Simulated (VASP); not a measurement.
Crystal: Ir.

```xyz
2
Lattice="12.2385 0.0000 0.0000 0.0000 2.2334 0.0000 0.0000 0.0000 7.1930" Properties=species:S:1:pos:R:3 pbc="T T T"
Ir    3.0596    0.0000    1.1796
Ir    9.1788    0.0000    6.0134
```

Base run:

| Property | Result |
| --- | --- |
| Program | VASP 6.6.1 |
| Functional | PBEsol |
| Dispersion | D4 |
| Potentials or basis | VASP PAW PBE potentials, release 64 (Ir) |
| Cutoff | 500 eV |
| k mesh | 2 × 10 × 3 |
| Occupations | methfessel-paxton, width 0.3 eV |
| Spin | no spin polarisation |

Its results: band gap on the k mesh zero (bands 9 and 10 overlap by 3.44 eV); pressure 0.7 GPa; largest force 0.004 eV/Å.

The run is repeated on the same cell with these changes: k mesh from 2 × 10 × 3 to 3 × 12 × 4. What comes out?

Band gap on the k mesh zero (bands 9 and 10 overlap by 3.29 eV); pressure 0.2 GPa; largest force 0.004 eV/Å.

Caveats: the PAW data sets were made with another functional, which shifts forces and pressure a little; spin-orbit coupling is left out, which moves the levels of the heavy elements.

Time and hardware: of two timed runs behind this (PBEsol+D4 single point; inputs of 2 atoms), the shorter needed 45 s of wall time and the longer 91 s, on one MPI rank of Intel Xeon 8481C. Launch command: `mpirun -np 1 vasp_std > vasp.out`. The hosts were shared with other jobs.
